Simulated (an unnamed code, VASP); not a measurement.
## Au in VASP and in the unnamed code

```
Au
1.0
     2.95688    0.00000    0.00000
    -1.47844    2.56073    0.00000
     0.00000    0.00000    4.97571
Au
2
Direct
  0.33333 0.66667 0.75000
  0.66667 0.33333 0.25000
```

Change from the starting cell: volume scaled by 1.06, ions relaxed.

Alike in both runs: functional PBE; k mesh 18 × 18 × 10; occupations fermi-dirac, width 0.05 eV; no spin polarisation.

The unnamed code relaxed the structure, and its values are those at the end. VASP's run is a single point on that final structure, the one shown.

```csv
,VASP,unnamed code
version,VASP 6.6.1,unnamed code
potentials or method,"VASP PAW PBE potentials, release 64 (Au)","plane-wave PAW, scalar-relativistic"
plane-wave cutoff (eV),500,420
valence electrons in the cell,22,38
```

VASP gave:

```
pressure (GPa) : -5.5
```

What did the unnamed code give for the same quantities?

Pressure (GPa): -5.4.

The functional is the same, so the differences come from potentials, cutoffs and numerics. VASP's potentials hold 22 valence electrons a cell and the unnamed code's 38, so a difference there can come from the potentials and not from the codes. The unnamed code's warnings: stress scf threshold loose.

Neither program's run includes spin-orbit coupling.

Run times:

|  | VASP | unnamed code |
| --- | --- | --- |
| wall time | not given | 20 s |
| run on | 1 core | 1 thread |
| processor | Intel Xeon 8259CL | Intel Xeon at 2.5 GHz (Skylake/Cascade Lake) |
| launch command | `mpirun -np 1 vasp_std > vasp.out` | `dft run input.yaml --threads 1 --pin off --max-ram 3072MiB --backend cpu --events-out ev --progress --plain --runs-dir out` |

Each run was timed once on a host shared with other jobs, which can slow it. The unnamed code's time covers its whole relaxation. The unnamed code was a development build. These times show the scale of the cost.
